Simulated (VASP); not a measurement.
Set up this calculation in VASP 6.6.1, as the native input.

- Task: single point
- Functional: PBEsol
- Potentials or basis: VASP PAW PBE potentials, release 64 (Ra_sv, Se)
- Cutoff: 520 eV
- k mesh: 4 × 4 × 4
- Occupations: gaussian, width 0.05 eV
- Spin: no spin polarisation
- Dipole correction: no
- Further INCAR settings: ALGO = Normal; EDIFF = 1e-06; NBANDS = 15

The structure of RaSe lies in POSCAR:

```
RaSe
1.0
    0.0000000000      3.7024649754      3.7024649754
    3.7024649754      0.0000000000      3.7024649754
    3.7024649754      3.7024649754      0.0000000000
Ra Se
1 1
Direct
    0.5000000000      0.5000000000      0.5000000000
    0.0000000000      0.0000000000      0.0000000000
```

The input as run:

INCAR

```
  ALGO = Normal
  EDIFF = 1E-6
  ENCUT = 520
  GGA = PS
  ISIF = 2
  ISMEAR = 0
  LASPH = T
  LCHARG = F
  LREAL = F
  LWAVE = F
  NBANDS = 15
  NELM = 60
  PREC = Accurate
  SIGMA = 0.05
```

KPOINTS

```
k-points
0
Gamma
  4 4 4
```

Potentials or basis: VASP PAW PBE potentials, release 64 (Ra_sv, Se).

Run with:

```sh
$ cat potpaw_PBE.64/Ra_sv/POTCAR potpaw_PBE.64/Se/POTCAR > POTCAR
$ mpirun -np 1 vasp_std > vasp.out
```

Results of the run:

```
Pressure               : -5.5 GPa
Band gap on the k mesh : 1.50 eV
```

Caveat: the cell stands under tension; the PAW data sets were made with another functional, which shifts forces and pressure a little; spin-orbit coupling is left out, which moves the levels of the heavy elements.

Run time: 18 s on 1 thread of Intel(R) Xeon(R) Platinum 8375C CPU @ 2.90GHz (Ice Lake) (shared host), peak memory 0.24 GiB.
